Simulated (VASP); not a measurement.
# Hf3SnS4 (P3m1) in VASP: single point with PBE

Aim: the single point of Hf3SnS4 with PBE.

Program: VASP 6.6.1. These are calculated values, not measurements. Logs are shortened: lines on timing, memory, paths and dates and some standing lists are left out, and cuts for length are marked.

## (1) The cell of the first run

The structure is trigonal, space group P3m1 (No. 156). Conventional cell: a = 3.579 Å, b = 3.579 Å, c = 17.416 Å, α = 90.00°, β = 90.00°, γ = 120.00°. Within 3.3 Å of Hf (site symmetry 3m) lie 6 S at 2.54 Å. Within 3.3 Å of Hf (site symmetry 3m) lie 3 S at 2.50 Å and 3 Sn at 3.07 Å. Within 3.3 Å of Hf (site symmetry 3m) lie 3 S at 2.50 Å and 3 Sn at 3.07 Å. Sn (site symmetry 3m) has 6 Hf at 3.07 Å and 6 Sn at 3.58 Å within 4.0 Å. S (site symmetry 3m) has 3 Hf at 2.54 Å within 3.4 Å. Within 3.3 Å of S (site symmetry 3m) lie 3 Hf at 2.54 Å. Within 3.3 Å of S (site symmetry 3m) lie 3 Hf at 2.50 Å. Within 3.3 Å of S (site symmetry 3m) lie 3 Hf at 2.50 Å.

## (2) Single point, PBE

The input, INCAR:

```
SYSTEM = Hf3SnS4
PREC = Accurate
ENCUT = 500
EDIFF = 1E-6
ISMEAR = 0
SIGMA = 0.1
LREAL = .False.
LASPH = .True.
NELM = 120
ALGO = Normal
ISIF = 2
LWAVE = .False.
LCHARG = .False.
GGA = PE
NBANDS = 44
GGA_COMPAT = .False.
```

The input, KPOINTS:

```
Automatic mesh
0
Gamma
  6 6 1
  0 0 0
```

The input, POSCAR:

```
Hf3SnS4
1.0
    3.5791423675      0.0000000000      0.0000000000
   -1.7895711837      3.0996282140      0.0000000000
    0.0000000000      0.0000000000     17.4160745450
Hf Sn S
3 1 4
Direct
    0.6666666667      0.3333333333      0.0017926017
    0.3333333333      0.6666666667      0.3681891129
    0.3333333333      0.6666666667      0.6295984496
    0.0000000000      0.0000000000      0.4989283889
    0.0000000000      0.0000000000      0.9170749297
    0.3333333333      0.6666666667      0.0863807010
    0.6666666667      0.3333333333      0.2871893511
    0.6666666667      0.3333333333      0.7108464651
```

Potentials or basis: VASP PAW PBE potentials, release 64 (Hf_pv, Sn_d, S).

Run with:

```sh
cat potpaw_PBE.64/Hf_pv/POTCAR potpaw_PBE.64/Sn_d/POTCAR potpaw_PBE.64/S/POTCAR > POTCAR
mpirun -np 1 vasp_std > vasp.out
```

OUTCAR:

```text
SYSTEM = Hf3SnS4
   PREC = Accurate
   ENCUT = 500
   EDIFF = 1E-6
   ISMEAR = 0
   LREAL = .False.
   LASPH = .True.
   NELM = 120
   ISIF = 2
   GGA = PE

 ion  position               nearest neighbor table
   1  0.667  0.333  0.002-   6 2.54   6 2.54   6 2.54   5 2.54   5 2.54   5 2.54
   2  0.333  0.667  0.368-   7 2.50   7 2.50   7 2.50   4 3.07   4 3.07   4 3.07
   3  0.333  0.667  0.630-   8 2.50   8 2.50   8 2.50   4 3.07   4 3.07   4 3.07
   4  0.000  0.000  0.499-   3 3.07   3 3.07   3 3.07   2 3.07   2 3.07   2 3.07
   5  0.000  0.000  0.917-   1 2.54   1 2.54   1 2.54
   6  0.333  0.667  0.086-   1 2.54   1 2.54   1 2.54
   7  0.667  0.333  0.287-   2 2.50   2 2.50   2 2.50
   8  0.667  0.333  0.711-   3 2.50   3 2.50   3 2.50

  LATTYP: Found a hexagonal cell.
 ALAT       =     3.5791423675
 C/A-ratio  =     4.8659909992

  Lattice vectors:

 A1 = (   3.5791423675,   0.0000000000,   0.0000000000)
 A2 = (  -1.7895711837,   3.0996282140,   0.0000000000)
 A3 = (   0.0000000000,   0.0000000000,  17.4160745450)

Analysis of symmetry for initial positions (statically):
=====================================================================
 Subroutine PRICEL returns:
 Original cell was already a primitive cell.

 Routine SETGRP: Setting up the symmetry group for a
 hexagonal supercell.

 Subroutine GETGRP returns: Found  6 space group operations
 (whereof  6 operations were pure point group operations)
 out of a pool of 24 trial point group operations.

The static configuration has the point symmetry C_3v.

Analysis of symmetry for dynamics (positions and initial velocities):
=====================================================================
 Subroutine PRICEL returns:
 Original cell was already a primitive cell.

 Routine SETGRP: Setting up the symmetry group for a
 hexagonal supercell.

 Subroutine GETGRP returns: Found  6 space group operations
 (whereof  6 operations were pure point group operations)
 out of a pool of 24 trial point group operations.

The dynamic configuration has the point symmetry C_3v.

 Subroutine INISYM returns: Found  6 space group operations
 (whereof  6 operations are pure point group operations),
 and found     1 'primitive' translations

----------------------------------------------------------------------------------------

                                     Primitive cell

  volume of cell :     193.2141

  direct lattice vectors                    reciprocal lattice vectors
     3.579142367  0.000000000  0.000000000     0.279396542  0.161309669  0.000000000
    -1.789571184  3.099628214  0.000000000     0.000000000  0.322619337  0.000000000
     0.000000000  0.000000000 17.416074545     0.000000000  0.000000000  0.057418220

  length of vectors
     3.579142367  3.579142367 17.416074545     0.322619337  0.322619337  0.057418220

  position of ions in fractional coordinates (direct lattice)
     0.666666667  0.333333333  0.001792602
     0.333333333  0.666666667  0.368189113
     0.333333333  0.666666667  0.629598450
     0.000000000  0.000000000  0.498928389
     0.000000000  0.000000000  0.917074930
     0.333333333  0.666666667  0.086380701
     0.666666667  0.333333333  0.287189351
     0.666666667  0.333333333  0.710846465

  ion indices of the primitive-cell ions
   primitive index   ion index
                 1           1
                 2           2
                 3           3
                 4           4
                 5           5
                 6           6
                 7           7
                 8           8

----------------------------------------------------------------------------------------

 KPOINTS: Automatic mesh

Automatic generation of k-mesh.
 Grid dimensions read from file:
 generate k-points for:    6    6    1

 Generating k-lattice:

  Cartesian coordinates                     Fractional coordinates (reciprocal lattice)
     0.046566090  0.026884945  0.000000000     0.166666667  0.000000000  0.000000000
     0.000000000  0.053769890  0.000000000     0.000000000  0.166666667  0.000000000
     0.000000000  0.000000000  0.057418220     0.000000000  0.000000000  1.000000000

  Length of vectors
     0.053769890  0.053769890  0.057418220

  Shift w.r.t. Gamma in fractional coordinates (k-lattice)
     0.000000000  0.000000000  0.000000000

 Subroutine IBZKPT returns following result:
 ===========================================

 Found      7 irreducible k-points:

 Following reciprocal coordinates:
            Coordinates               Weight
  0.000000  0.000000  0.000000      1.000000
  0.166667  0.000000  0.000000      6.000000
  0.333333  0.000000  0.000000      6.000000
  0.500000  0.000000  0.000000      3.000000
  0.166667  0.166667  0.000000      6.000000
  0.333333  0.166667  0.000000     12.000000
  0.333333  0.333333  0.000000      2.000000
   k-points           NKPTS =      7   k-points in BZ     NKDIM =      7   number of bands    NBANDS=     44
   number of dos      NEDOS =    301   number of ions     NIONS =      8
   total plane-waves  NPLWV = 100352
   dimension x,y,z NGX =    28 NGY =   28 NGZ =  128
   dimension x,y,z NGXF=    56 NGYF=   56 NGZF=  256
   ions per type =               3   1   4
   NGX,Y,Z   is equivalent  to a cutoff of  13.01, 13.01, 12.22 a.u.
   NGXF,Y,Z  is equivalent  to a cutoff of  26.01, 26.01, 24.44 a.u.
 SYSTEM =  Hf3SnS4
   PREC   = accura    normal or accurate (medium, high low for compatibility)
   ISTART =      0    job   : 0-new  1-cont  2-samecut
   ICHARG =      2    charge: 1-file 2-atom 10-const
   ISPIN  =      1    spin polarized calculation?
   LNONCOLLINEAR =      F non collinear calculations
   LSORBIT =      F    spin-orbit coupling
   LASPH  =      T    aspherical Exc in radial PAW
   ENCUT  =  500.0 eV  36.75 Ry    6.06 a.u.   6.53  6.53 31.75*2*pi/ulx,y,z
   NELM   =    120;   NELMIN=  2; NELMDL= -5     # of ELM steps
   EDIFF  = 0.1E-05   stopping-criterion for ELM
   LREAL  =      F    real-space projection
   EDIFFG = 0.1E-04   stopping-criterion for IOM
   NSW    =      0    number of steps for IOM
   IBRION =     -1    ionic relax: 0-MD 1-quasi-New 2-CG
   NFREE  =      0    steps in history (QN), initial steepest desc. (CG)
   ISIF   =      2    stress and relaxation
   ISYM   =      2    0-nonsym 1-usesym 2-fastsym
   POTIM  = 0.5000    time-step for ionic-motion
   TEBEG  =    0.0;   TEEND  =   0.0 temperature during run
   PSTRESS=    0.0 pullay stress
   NELECT =      68.0000    total number of electrons
   NUPDOWN=      -1.0000    fix difference up-down
   EMIN   =  10.00;   EMAX   =-10.00  energy-range for DOS
   EFERMI =   0.00;   METHOD = LEGACY
   ISMEAR =     0;   SIGMA  =   0.10  broadening in eV -4-tet -1-fermi 0-gaus
   EFERMI_NEDOS =   21; number of points for ismear=-14 and -15
   IALGO  =     38    algorithm
   IMIX   =      4    mixing-type and parameters
     AMIX     =   0.40;   BMIX     =  1.00
     AMIX_MAG =   1.60;   BMIX_MAG =  1.00
  volume/ion in A,a.u.               =      24.15       162.98
  Fermi-wavevector in a.u.,A,eV,Ry     =   1.155841  2.184223 18.176961  1.335969
  Thomas-Fermi vector in A             =   2.292466
   LORBIT       =      0    0 simple, 1 ext, 2 COOP (PROOUT), +10 PAW based schemes
   GGA     = PE    functional components
   LHFCALC =     F    Hartree Fock is set to
   AEXX    =    0.0000 exact exchange contribution
   IVDW    =     0    specifies the selected vdW correction
   LEPSILON=     F    determine dielectric tensor
   LRPA    =     F    only Hartree local field effects (RPA)
 non-spin polarized calculation
 Gauss-broadening in eV      SIGMA  =   0.10
  energy-cutoff  :      500.00
  volume of cell :      193.21
 maximum number of plane-waves:      4995
 NGX is ok and might be reduce to    28

 number of electron      67.9999992 magnetization

 Free energy of the ion-electron system (eV)
  ---------------------------------------------------
  ext. energy  EPLUGINS =         0.00000000
  ---------------------------------------------------
  free energy    TOTEN  =       -59.86377614 eV

  energy without entropy =      -59.81961504  energy(sigma->0) =      -59.84169559

 E-fermi :   4.4531     XC(G=0):  -9.5795

 val. band max:        4.4297351696   @ k =   0.1667   0.1667   0.0000
 cond. band min:       4.4562060363   @ k =   0.3333   0.1667   0.0000
 fundamental gap:      0.0264708667
 Fermi energy:         4.4530762165

 k-point     1 :       0.0000    0.0000    0.0000
  band No.  band energies     occupation
      1     -27.1283      2.00000
      2     -27.0136      2.00000
      3     -27.0136      2.00000
      4     -26.9511      2.00000
      5     -26.9443      2.00000
      6     -26.8509      2.00000
[... 36 lines left out ...]
     43       7.0259      0.00000
     44       7.9105      0.00000

 k-point     2 :       0.1667    0.0000    0.0000
  band No.  band energies     occupation
      1     -27.1173      2.00000
      2     -27.0697      2.00000
      3     -27.0262      2.00000
      4     -26.9430      2.00000
      5     -26.9376      2.00000
      6     -26.9016      2.00000
[... 36 lines left out ...]
     43       7.5565      0.00000
     44       8.0547      0.00000

 k-point     3 :       0.3333    0.0000    0.0000
  band No.  band energies     occupation
      1     -27.1801      2.00000
      2     -27.0948      2.00000
      3     -27.0513      2.00000
      4     -27.0076      2.00000
      5     -27.0042      2.00000
      6     -26.9213      2.00000
[... 36 lines left out ...]
     43       7.8128      0.00000
     44       8.5267      0.00000

 k-point     4 :       0.5000    0.0000    0.0000
  band No.  band energies     occupation
      1     -27.2340      2.00000
      2     -27.0837      2.00000
      3     -27.0638      2.00000
      4     -27.0576      2.00000
      5     -27.0542      2.00000
      6     -26.9123      2.00000
[... 36 lines left out ...]
     43       8.0036      0.00000
     44       8.1125      0.00000

 k-point     5 :       0.1667    0.1667    0.0000
  band No.  band energies     occupation
      1     -27.1419      2.00000
      2     -27.1010      2.00000
      3     -27.0556      2.00000
      4     -26.9733      2.00000
      5     -26.9700      2.00000
      6     -26.9253      2.00000
[... 36 lines left out ...]
     43       7.7919      0.00000
     44       8.2576      0.00000

 k-point     6 :       0.3333    0.1667    0.0000
  band No.  band energies     occupation
      1     -27.2055      2.00000
      2     -27.0936      2.00000
      3     -27.0834      2.00000
      4     -27.0318      2.00000
      5     -27.0284      2.00000
      6     -26.9260      2.00000
[... 36 lines left out ...]
     43       8.1338      0.00000
     44       8.2046      0.00000

 k-point     7 :       0.3333    0.3333    0.0000
  band No.  band energies     occupation
      1     -27.1663      2.00000
      2     -27.1662      2.00000
      3     -27.0786      2.00000
      4     -27.0057      2.00000
      5     -27.0024      2.00000
      6     -26.9838      2.00000
[... 36 lines left out ...]
     43       7.4759      0.00000
     44       7.9073      0.00000

------------------------ aborting loop because EDIFF is reached ----------------------------------------

  FORCE on cell =-STRESS in cart. coord.  units (eV):
  Direction    XX          YY          ZZ          XY          YZ          ZX
  --------------------------------------------------------------------------------------
  -------------------------------------------------------------------------------------
  Total        0.6668089      0.6668089     -1.9070235      0.0000000      0.0000000     -0.0000000
  in kB        5.5293377      5.5293377    -15.8134920      0.0000000      0.0000000     -0.0000000
  external PRESSURE =      -1.5849388 kB  Pullay stress =       0.0000000 kB

 VOLUME and BASIS-vectors are now :
 -----------------------------------------------------------------------------
  energy-cutoff  :      500.00
  volume of cell :      193.21
      direct lattice vectors                 reciprocal lattice vectors
     3.579142367  0.000000000  0.000000000     0.279396542  0.161309669  0.000000000
    -1.789571184  3.099628214  0.000000000     0.000000000  0.322619337  0.000000000
     0.000000000  0.000000000 17.416074545     0.000000000  0.000000000  0.057418220

 POSITION                                       TOTAL-FORCE (eV/Angst)
 -----------------------------------------------------------------------------------
      1.78957      1.03321      0.03122        -0.000000      0.000000      0.000279
     -0.00000      2.06642      6.41241        -0.000000     -0.000000      0.088577
     -0.00000      2.06642     10.96513        -0.000000     -0.000000     -0.041343
      0.00000      0.00000      8.68937         0.000000     -0.000000     -0.003916
      0.00000      0.00000     15.97185        -0.000000      0.000000     -0.000217
     -0.00000      2.06642      1.50441        -0.000000      0.000000     -0.002812
      1.78957      1.03321      5.00171         0.000000     -0.000000      0.227015
      1.78957      1.03321     12.38016         0.000000     -0.000000     -0.267583
 -----------------------------------------------------------------------------------
    total drift:                                0.000000      0.000000     -0.000040

  FREE ENERGIE OF THE ION-ELECTRON SYSTEM (eV)
  ---------------------------------------------------
  free  energy   TOTEN  =       -59.8637761375 eV

  energy  without entropy=      -59.8196150404  energy(sigma->0) =      -59.84169559
```

It took 1.8 min on 1 thread of Intel Xeon 8481C, shared host; peak memory 0.33 GiB.

What came out:

- Free energy: -59.8638 eV
- Pressure: -0.2 GPa
- Largest force: 0.268 eV/Å
- Band gap on the k mesh: zero (bands 34 and 35 overlap by 1.17 eV)

Forces on the atoms (eV/Å):
```
Hf   0.000  0.000  0.000
Hf   0.000  0.000  0.089
Hf   0.000  0.000 -0.041
Sn   0.000  0.000 -0.004
S    0.000  0.000  0.000
S    0.000  0.000 -0.003
S    0.000  0.000  0.227
S    0.000  0.000 -0.268
```

Caveat: the k points lie up to 0.36 Å⁻¹ apart, too coarse for converged energies and pressures of a metal; spin-orbit coupling is left out, which moves the levels of the heavy elements; this functional lacks dispersion, which binds layers or chains, so the pressure and a relaxed spacing across them are unreliable.

The gap in the log of VASP goes by the Fermi energy; the results here count the filled bands.